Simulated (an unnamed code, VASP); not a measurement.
# ZnO: VASP beside the unnamed code

```
CELL_PARAMETERS angstrom
3.27777 0.00000 0.00000
-1.63888 2.83863 0.00000
0.00000 0.00000 7.65283
ATOMIC_POSITIONS crystal
Zn 0.00000 0.00000 0.75000
Zn 0.00000 0.00000 0.25000
O 0.33333 0.66667 0.25000
O 0.66667 0.33333 0.75000
```

Alike in both runs: task relaxation of cell and atoms; functional PBE; k mesh 12 × 12 × 4; occupations gaussian, width 0.02 eV; no spin polarisation.

|  | VASP | unnamed code |
| --- | --- | --- |
| version | VASP 6.6.1 | unnamed code |
| potentials or method | VASP PAW PBE potentials, release 64 (Zn, O) | scalar-relativistic, plane waves, PAW |
| plane-wave cutoff (eV) | 600 | 420 |
| valence electrons in the cell | 36 | 36 |

|  | VASP | unnamed code | unnamed code less VASP |
| --- | --- | --- | --- |
| gap on the k mesh at the Fermi level, each at its own relaxed structure (eV) | 0.83 | 0.92 | +0.087 |
| relaxed volume (Å³/atom) | 16.76 | 17.80 | +1.046 |
| relaxed length of the cell vector where the two differ most in proportion (Å) | 7.169 | 7.653 | +0.4837 |

One of these differences is far larger than is usual between the two programs; its cause wasn't traced.

How long it took:

- unnamed code: 11 s of wall time on 1 thread of an Arm Neoverse V1, started by `dft run input.yaml --threads 1 --pin off --max-ram 2560MiB --backend cpu --events-out ev --progress --plain --runs-dir out`.

Each run was timed once on a host shared with other jobs, which can slow it. The unnamed code's time covers its whole relaxation, of 2 steps. The unnamed code was a development build. These times show the scale of the cost.
